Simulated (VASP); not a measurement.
Set up this calculation in VASP 6.6.1, as the native input.

| Quantity | Value |
| --- | --- |
| Task | single point |
| Functional | PBE |
| Potentials or basis | VASP PAW PBE potentials, release 64 (Mo_sv) |
| Cutoff | 500 eV |
| k mesh | 16 × 16 × 16 |
| Occupations | fermi-dirac, width 0.03 eV |
| Spin | no spin polarisation |
| Dipole correction | no |
| Further INCAR settings | ALGO = Normal; EDIFF = 1e-06; NBANDS = 13 |

The structure of Mo lies in POSCAR:

```
Mo
1.0
   -1.5800313575      1.5800313575      1.5800313575
    1.5800313575     -1.5800313575      1.5800313575
    1.5800313575      1.5800313575     -1.5800313575
Mo
1
Direct
    0.0000000000      0.0000000000      0.0000000000
```

One way to write it, as run:

INCAR

```
SYSTEM = Mo
ALGO = Normal
EDIFF = 1E-6
ENCUT = 500
GGA = PE
GGA_COMPAT = .FALSE.
ISIF = 2
ISMEAR = -1
LASPH = .TRUE.
LCHARG = .FALSE.
LREAL = .FALSE.
LWAVE = .FALSE.
NBANDS = 13
NELM = 120
PREC = Accurate
SIGMA = 0.03
```

KPOINTS

```
k-points
0
G
  16 16 16
  0 0 0
```

Potentials or basis: VASP PAW PBE potentials, release 64 (Mo_sv).

Run with:

```bash
$ cat potpaw_PBE.64/Mo_sv/POTCAR > POTCAR
$ mpirun -np 1 vasp_std > vasp.out
```

It gave:

```yaml
Pressure: 0.5 GPa
Band_gap_on_the_k_mesh: zero (bands 7 and 8 overlap by 5.27 eV)
```

Run time: 7.6 s on 1 thread of Intel(R) Xeon(R) 6975P-C (Granite Rapids) (shared host), peak memory 0.14 GiB.
